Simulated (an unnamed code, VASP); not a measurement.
## As3P2: VASP beside the unnamed code

```
P As
1.0
     4.12702    0.00000    0.00000
    -2.06351    3.57411    0.00000
     0.00000    0.00000    6.42098
P As
2 3
Direct
  0.33333 0.66667 0.24500
  0.66667 0.33333 0.75500
  0.00000 0.00000 0.00000
  0.33333 0.66667 0.64500
  0.66667 0.33333 0.35500
```

Alike in both runs: task relaxation of cell and atoms; functional PBE; k mesh 6 × 6 × 4; occupations gaussian, width 0.1 eV; no spin polarisation.

```csv
,VASP,unnamed code
version,VASP 6.6.1,unnamed code
potentials or method,"VASP PAW PBE potentials, release 64 (P, As)","scalar-relativistic, plane waves, PAW"
plane-wave cutoff (eV),600,420
valence electrons in the cell,25,55
```

|  | VASP | unnamed code | unnamed code less VASP |
| --- | --- | --- | --- |
| gap on the k mesh at the Fermi level, each at its own relaxed structure (eV) | none | none | - |
| relaxed volume (Å³/atom) | 19.80 | 19.82 | +0.015 |
| relaxed length of the cell vector where the two differ most in proportion (Å) | 6.119 | 6.110 | -0.0089 |

A gap of «none» marks a metal or a gap that the smearing closes. VASP's potentials hold 25 valence electrons a cell and the unnamed code's 55, so a difference there can come from the potentials and not from the codes.

How long it took:

|  | VASP | unnamed code |
| --- | --- | --- |
| wall time | not given | 62 s |
| run on | 1 core | 1 thread |
| processor | virtual AMD Turin | Arm Neoverse N1 |
| launch command | `mpirun -np 1 vasp_std > vasp.out` | `dft run input.yaml --threads 1 --pin off --max-ram 2560MiB --backend cpu --events-out ev --progress --plain --runs-dir out` |

Each run was timed once on a shared host, so it is rough. The unnamed code's time covers its whole relaxation, of 7 steps. The unnamed code was a development build. These times show the scale of the cost.
